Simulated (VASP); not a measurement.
# Si (P6_3/mmc) in VASP: a series of runs, part 2 of 2

VASP 6.6.1.

## Step 3: Single point, PBE

INCAR reads:

```
SYSTEM = Si
ALGO = Normal
EDIFF = 1E-6
ENCUT = 500
GGA = PE
GGA_COMPAT = .False.
ISIF = 2
ISMEAR = 0
LASPH = .True.
LCHARG = .False.
LREAL = .False.
LWAVE = .False.
NBANDS = 26
NELM = 120
PREC = Accurate
SIGMA = 0.1
```

KPOINTS reads:

```
k-points
0
Gamma
  10 6 6
  0 0 0
```

POSCAR reads:

```
Si
1.0
    1.9257885549      3.3355636216      0.0000000000
    0.0000000000      0.0000000000      6.3657023502
    5.7773656645     -3.3355636216      0.0000000000
Si
8
Direct
    0.5000000000      0.0629602122      0.1666666667
    1.0000000000      0.0629602122      0.6666666667
    0.5000000000      0.5629602122      0.8333333333
    1.0000000000      0.5629602122      0.3333333333
    0.5000000000      0.4370397878      0.1666666667
    1.0000000000      0.4370397878      0.6666666667
    0.5000000000      0.9370397878      0.8333333333
    1.0000000000      0.9370397878      0.3333333333
```

Potentials or basis: VASP PAW PBE potentials, release 64 (Si).

On the command line:

```bash
$ cat potpaw_PBE.64/Si/POTCAR > POTCAR
$ mpirun -np 1 vasp_std > vasp.out
```

OUTCAR:

```text
SYSTEM = Si
   EDIFF = 1E-6
   ENCUT = 500
   GGA = PE
   ISIF = 2
   ISMEAR = 0
   LASPH = .True.
   LREAL = .False.
   NELM = 120
   PREC = Accurate

 ion  position               nearest neighbor table
   1  0.500  0.063  0.167-   8 2.36   8 2.36   7 2.36   5 2.38
   2  0.000  0.063  0.667-   7 2.36   7 2.36   8 2.36   6 2.38
   3  0.500  0.563  0.833-   6 2.36   6 2.36   5 2.36   7 2.38
   4  0.000  0.563  0.333-   5 2.36   5 2.36   6 2.36   8 2.38
   5  0.500  0.437  0.167-   4 2.36   4 2.36   3 2.36   1 2.38
   6  0.000  0.437  0.667-   3 2.36   3 2.36   4 2.36   2 2.38
   7  0.500  0.937  0.833-   2 2.36   2 2.36   1 2.36   3 2.38
   8  0.000  0.937  0.333-   1 2.36   1 2.36   2 2.36   4 2.38

  LATTYP: Found a simple orthorhombic cell.
 ALAT       =     3.8515771097
 B/A-ratio  =     1.6527521503
 C/A-ratio  =     1.7320508076

  Lattice vectors:

 A1 = (   1.9257885549,   3.3355636216,   0.0000000000)
 A2 = (   0.0000000000,   0.0000000000,   6.3657023502)
 A3 = (   5.7773656645,  -3.3355636216,   0.0000000000)

Analysis of symmetry for initial positions (statically):
=====================================================================
 Subroutine PRICEL returns following result:

  LATTYP: Found a hexagonal cell.
 ALAT       =     3.8515771097
 C/A-ratio  =     1.6527521503

  Lattice vectors:

 A1 = (   3.8515771097,   0.0000000000,   0.0000000000)
 A2 = (  -1.9257885548,   3.3355636216,   0.0000000000)
 A3 = (   0.0000000000,   0.0000000000,   6.3657023502)

   2 primitive cells build up your supercell.

 Routine SETGRP: Setting up the symmetry group for a
 simple orthorhombic supercell.

 Subroutine GETGRP returns: Found  8 space group operations
 (whereof  4 operations were pure point group operations)
 out of a pool of  8 trial point group operations.

The static configuration has the point symmetry C_2h.
 The point group associated with its full space group is D_2h.

Analysis of symmetry for dynamics (positions and initial velocities):
=====================================================================
 Subroutine PRICEL returns following result:

  LATTYP: Found a hexagonal cell.
 ALAT       =     3.8515771097
 C/A-ratio  =     1.6527521503

  Lattice vectors:

 A1 = (   3.8515771097,   0.0000000000,   0.0000000000)
 A2 = (  -1.9257885548,   3.3355636216,   0.0000000000)
 A3 = (   0.0000000000,   0.0000000000,   6.3657023502)

   2 primitive cells build up your supercell.

 Routine SETGRP: Setting up the symmetry group for a
 simple orthorhombic supercell.

 Subroutine GETGRP returns: Found  8 space group operations
 (whereof  4 operations were pure point group operations)
 out of a pool of  8 trial point group operations.

The dynamic configuration has the point symmetry C_2h.
 The point group associated with its full space group is D_2h.

 Subroutine INISYM returns: Found  8 space group operations
 (whereof  4 operations are pure point group operations),
 and found     2 'primitive' translations

[... 45 lines left out ...]
  Shift w.r.t. Gamma in fractional coordinates (k-lattice)
     0.000000000  0.000000000  0.000000000

 Subroutine IBZKPT returns following result:
 ===========================================

 Found     96 irreducible k-points:

 Following reciprocal coordinates:
            Coordinates               Weight
  0.000000  0.000000  0.000000      1.000000
  0.100000  0.000000  0.000000      2.000000
  0.200000  0.000000  0.000000      2.000000
  0.300000  0.000000  0.000000      2.000000
  0.400000  0.000000  0.000000      2.000000
  0.500000  0.000000 -0.000000      1.000000
[... 16 lines left out ...]
  0.400000  0.500000  0.000000      2.000000
  0.500000  0.500000 -0.000000      1.000000
 [... further k-points ...]
   k-points           NKPTS =     96   k-points in BZ     NKDIM =     96   number of bands    NBANDS=     26
   number of dos      NEDOS =    301   number of ions     NIONS =      8
   total plane-waves  NPLWV =  67200
   dimension x,y,z NGX =    28 NGY =   48 NGZ =   50
   dimension x,y,z NGXF=    56 NGYF=   96 NGZF=  100
   ions per type =               8
   NGX,Y,Z   is equivalent  to a cutoff of  12.09, 12.54, 12.46 a.u.
   NGXF,Y,Z  is equivalent  to a cutoff of  24.17, 25.07, 24.92 a.u.
 SYSTEM =  Si
   PREC   = accura    normal or accurate (medium, high low for compatibility)
   ISTART =      0    job   : 0-new  1-cont  2-samecut
   ICHARG =      2    charge: 1-file 2-atom 10-const
   ISPIN  =      1    spin polarized calculation?
   LNONCOLLINEAR =      F non collinear calculations
   LSORBIT =      F    spin-orbit coupling
   LASPH  =      T    aspherical Exc in radial PAW
   ENCUT  =  500.0 eV  36.75 Ry    6.06 a.u.   7.02 11.61 12.16*2*pi/ulx,y,z
   NELM   =    120;   NELMIN=  2; NELMDL= -5     # of ELM steps
   EDIFF  = 0.1E-05   stopping-criterion for ELM
   LREAL  =      F    real-space projection
   EDIFFG = 0.1E-04   stopping-criterion for IOM
   NSW    =      0    number of steps for IOM
   IBRION =     -1    ionic relax: 0-MD 1-quasi-New 2-CG
   NFREE  =      0    steps in history (QN), initial steepest desc. (CG)
   ISIF   =      2    stress and relaxation
   ISYM   =      2    0-nonsym 1-usesym 2-fastsym
   POTIM  = 0.5000    time-step for ionic-motion
   TEBEG  =    0.0;   TEEND  =   0.0 temperature during run
   PSTRESS=    0.0 pullay stress
   NELECT =      32.0000    total number of electrons
   NUPDOWN=      -1.0000    fix difference up-down
   EMIN   =  10.00;   EMAX   =-10.00  energy-range for DOS
   EFERMI =   0.00;   METHOD = LEGACY
   ISMEAR =     0;   SIGMA  =   0.10  broadening in eV -4-tet -1-fermi 0-gaus
   EFERMI_NEDOS =   21; number of points for ismear=-14 and -15
   IALGO  =     38    algorithm
   IMIX   =      4    mixing-type and parameters
     AMIX     =   0.40;   BMIX     =  1.00
     AMIX_MAG =   1.60;   BMIX_MAG =  1.00
  volume/ion in A,a.u.               =      20.45       137.97
  Fermi-wavevector in a.u.,A,eV,Ry     =   0.950379  1.795956 12.289054  0.903220
  Thomas-Fermi vector in A             =   2.078750
   LORBIT       =      0    0 simple, 1 ext, 2 COOP (PROOUT), +10 PAW based schemes
   GGA     = PE    functional components
   LHFCALC =     F    Hartree Fock is set to
   AEXX    =    0.0000 exact exchange contribution
   IVDW    =     0    specifies the selected vdW correction
   LEPSILON=     F    determine dielectric tensor
   LRPA    =     F    only Hartree local field effects (RPA)
 non-spin polarized calculation
 Gauss-broadening in eV      SIGMA  =   0.10
  energy-cutoff  :      500.00
  volume of cell :      163.56
 maximum number of plane-waves:      4180
   NGX = 15   NGY = 23   NGZ = 25

 number of electron      31.9999999 magnetization

 Free energy of the ion-electron system (eV)
  ---------------------------------------------------
  ext. energy  EPLUGINS =         0.00000000
  ---------------------------------------------------
  free energy    TOTEN  =       -43.31005511 eV

  energy without entropy =      -43.31005056  energy(sigma->0) =      -43.31005283

 E-fermi :   6.0834     XC(G=0):  -9.3226

 val. band max:        5.8610186183   @ k =   0.0000   0.0000   0.0000
 cond. band min:       6.3142699661   @ k =   0.0000   0.0000   0.0000
 fundamental gap:      0.4532513479
 Fermi energy:         6.0833681662

 k-point     1 :       0.0000    0.0000    0.0000
  band No.  band energies     occupation
      1      -6.2130      2.00000
      2      -4.0647      2.00000
      3      -3.9689      2.00000
      4      -2.4988      2.00000
      5      -1.7206      2.00000
      6      -1.2663      2.00000
[... 685 lines left out ...]
     25      10.3527      0.00000
     26      10.3527      0.00000

 [... further k-points ...]
[... 5 lines left out ...]
  --------------------------------------------------------------------------------------
  -------------------------------------------------------------------------------------
  Total       -0.1011802     -0.0960677     -0.0842554      0.0044275      0.0000000     -0.0000000
  in kB       -0.9911098     -0.9410309     -0.8253234      0.0433697      0.0000000     -0.0000000
  external PRESSURE =      -0.9191547 kB  Pullay stress =       0.0000000 kB

 VOLUME and BASIS-vectors are now :
 -----------------------------------------------------------------------------
  energy-cutoff  :      500.00
  volume of cell :      163.56
      direct lattice vectors                 reciprocal lattice vectors
     1.925788555  3.335563622  0.000000000     0.129816952  0.224849556  0.000000000
     0.000000000  0.000000000  6.365702350     0.000000000  0.000000000  0.157091856
     5.777365665 -3.335563622  0.000000000     0.129816952 -0.074949852  0.000000000

 POSITION                                       TOTAL-FORCE (eV/Angst)
 -----------------------------------------------------------------------------------
      1.92579      1.11185      0.40079         0.000075     -0.000043     -0.004262
      3.85158     -2.22371      0.40079         0.000075     -0.000043     -0.004262
      5.77737     -1.11185      3.58364        -0.000075      0.000043     -0.004262
      1.92579     -1.11185      3.58364        -0.000075      0.000043     -0.004262
      1.92579      1.11185      2.78207         0.000075     -0.000043      0.004262
      3.85158     -2.22371      2.78207         0.000075     -0.000043      0.004262
      5.77737     -1.11185      5.96492        -0.000075      0.000043      0.004262
      1.92579     -1.11185      5.96492        -0.000075      0.000043      0.004262
 -----------------------------------------------------------------------------------
    total drift:                                0.000000     -0.000000     -0.000000

  FREE ENERGIE OF THE ION-ELECTRON SYSTEM (eV)
  ---------------------------------------------------
  free  energy   TOTEN  =       -43.3100551085 eV

  energy  without entropy=      -43.3100505551  energy(sigma->0) =      -43.31005283
```

Wall time 5 min (1 thread of Oxide Virtual Turin-like, shared host); peak memory 0.37 GiB.

What came out:

```
Free energy            : -43.3101 eV
Pressure               : -0.1 GPa
Largest force          : 0.004 eV/Å
Band gap on the k mesh : 0.45 eV
```

Forces on the atoms (eV/Å):
```
Si   0.000  0.000 -0.004
Si   0.000  0.000 -0.004
Si   0.000  0.000 -0.004
Si   0.000  0.000 -0.004
Si   0.000  0.000  0.004
Si   0.000  0.000  0.004
Si   0.000  0.000  0.004
Si   0.000  0.000  0.004
```

A k mesh can miss the band edges.
